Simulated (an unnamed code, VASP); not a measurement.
NiMoIrPdW: VASP beside the unnamed code

```
Ni Mo Pd Ir W
1.0
     4.52822    0.00000    0.00000
     0.00000    4.68489    0.00000
     0.00000    0.00000    4.72321
Ni Mo Pd Ir W
1 1 1 1 1
Direct
  0.50000 0.00000 0.00000
  0.00000 0.50000 0.50000
  0.00000 0.00000 0.00000
  0.50000 0.00000 0.50000
  0.00000 0.50000 0.00000
```

Alike in both runs: functional PBE; k mesh 4 × 4 × 4; occupations gaussian, width 0.2 eV; collinear spin.

The unnamed code relaxed the structure, and its values are those at the end. VASP's run is a single point on that final structure, the one shown.

|  | VASP | unnamed code |
| --- | --- | --- |
| version | VASP 6.6.1 | unnamed code |
| potentials or method | VASP PAW PBE potentials, release 64 (Ni, Mo_sv, Pd, Ir, W_sv) | scalar-relativistic, plane waves, PAW |
| plane-wave cutoff (eV) | 600 | 420 |
| valence electrons in the cell | 57 | 81 |

|  | VASP | unnamed code | unnamed code less VASP |
| --- | --- | --- | --- |
| gap on the k mesh at the Fermi level (eV) | none | none | - |
| pressure (GPa) | 0.6 | 0.3 | -0.29 |
| net moment per atom (μB) | 0.25 | 0.32 | +0.074 |
| size of the moment on the site where the two differ most (μB) | 0.08 | 0.21 | +0.136 |

Site moments also hang on the region over which each program counts them. A gap of «none» marks a metal or a gap that the smearing closes. The functional is the same, so the differences come from potentials, cutoffs and numerics. VASP's potentials hold 57 valence electrons a cell and the unnamed code's 81, so a difference there can come from the potentials and not from the codes.

Spin-orbit coupling is off throughout.

Time and hardware:

- unnamed code: 133 s of wall time on 1 thread of an Intel Xeon Platinum 8488C (Sapphire Rapids), started by `dft run input.yaml --threads 1 --pin off --max-ram 2560MiB --backend cpu --events-out ev --progress --plain --runs-dir out`.

Each time is that of a single run on a host shared with other jobs, which can slow it. The unnamed code's time covers its whole relaxation, of 9 steps. The unnamed code was a development build. These times show the scale of the cost.
